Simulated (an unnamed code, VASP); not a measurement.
**Two plane-wave programs on BeTe**

```
Be Te
1.0
    -2.83373    0.00047   -2.83360
    -2.83399   -2.83115    0.00080
    -5.66064    2.82280    2.82598
Be Te
2 2
Direct
  0.87522 0.87446 0.37514
  0.37467 0.37522 0.87514
  0.99990 0.00067 0.99983
  0.50021 0.49966 0.49989
```

Change from the starting cell: cell x2, atoms moved at random (sigma 0.05 Å) and cell strained at random (1.5 %), then relaxed without symmetry.

Alike in both runs: functional PBE; k mesh 6 × 6 × 6; occupations gaussian, width 0.1 eV; no spin polarisation.

The unnamed code relaxed the structure, and its values are those at the end. VASP's run is a single point on that final structure, the one shown.

|  | VASP | unnamed code |
| --- | --- | --- |
| version | VASP 6.6.1 | unnamed code |
| potentials or method | VASP PAW PBE potentials, release 64 (Be, Te), cutoff 520 eV | scalar-relativistic, plane waves, PAW |
| valence electrons in the cell | 16 | 36 |

The unnamed code gave:

| Item | Value |
| --- | --- |
| gap on the k mesh at the Fermi level (eV) | 2.01 |
| least direct gap on the mesh (eV) | 3.02 |
| pressure (GPa) | 0.1 |
| rms of the force components (eV/Å) | 0.006 |

Problem. What did VASP give for the same quantities?

Solution. gap on the k mesh at the Fermi level (eV): 2.00; least direct gap on the mesh (eV): 3.00; pressure (GPa): 0.2; rms of the force components (eV/Å): 0.006.

VASP's potentials hold 16 valence electrons a cell and the unnamed code's 36, so a difference there can come from the potentials and not from the codes.

Neither program's run includes spin-orbit coupling.

Run times:

- unnamed code: 70 s of wall time on 1 thread of an Arm Neoverse V2, started by `dft run input.yaml --threads 1 --pin off --max-ram 2560MiB --backend cpu --events-out ev --progress --plain --runs-dir out`.

Each run was timed once on a shared host, so it is rough. The unnamed code's time covers its whole relaxation, of 4 steps. The unnamed code was a development build. These times show the scale of the cost.
